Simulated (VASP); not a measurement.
Write the native input for VASP 6.6.1 that does the following.

- Task: single point
- Functional: PBE
- Potentials or basis: VASP PAW PBE potentials, release 64 (B)
- Cutoff: 500 eV
- k mesh: 6 × 6 × 4
- Occupations: gaussian, width 0.1 eV
- Spin: no spin polarisation
- Dipole correction: no
- Further INCAR settings: ALGO = Normal; EDIFF = 1e-06; NBANDS = 18

The structure of B lies in POSCAR:

```
B
1.0
    2.7088877300      0.0000000000      0.0000000000
   -1.3544438700      2.3459655900      0.0000000000
    0.0000000000      0.0000000000      7.2703049700
B
6
Direct
    0.3333333300      0.6666666700      0.0000000000
    0.6666666700      0.3333333300      0.5000000000
    0.3333333300      0.6666666700      0.3750000000
    0.6666666700      0.3333333300      0.8750000000
    0.0000000000      0.0000000000      0.6250000000
    0.0000000000      0.0000000000      0.1250000000
```

These files were run (other wordings do the same):

INCAR

```
SYSTEM = B
  ALGO = Normal
  EDIFF = 1E-6
  ENCUT = 500
  GGA = PE
  GGA_COMPAT = .False.
  ISIF = 2
  ISMEAR = 0
  LASPH = .True.
  LCHARG = .False.
  LREAL = .False.
  LWAVE = .False.
  NBANDS = 18
  NELM = 120
  PREC = Accurate
  SIGMA = 0.1
```

KPOINTS

```
k-points
0
Gamma
  6 6 4
  0 0 0
```

Potentials or basis: VASP PAW PBE potentials, release 64 (B).

Run with:

```console
$ cat potpaw_PBE.64/B/POTCAR > POTCAR
$ mpirun -np 1 vasp_std > vasp.out
```

It gave:

The pressure is -9.9 GPa. The largest force is 0.767 eV/Å. The band gap on the k mesh is zero (bands 9 and 10 overlap by 4.43 eV).

Caveat: the k points lie up to 0.45 Å⁻¹ apart, too coarse for converged energies and pressures of a metal.

Wall time 21 s on 1 thread of Intel Xeon 8259CL, on a shared host, peak memory 0.15 GiB.
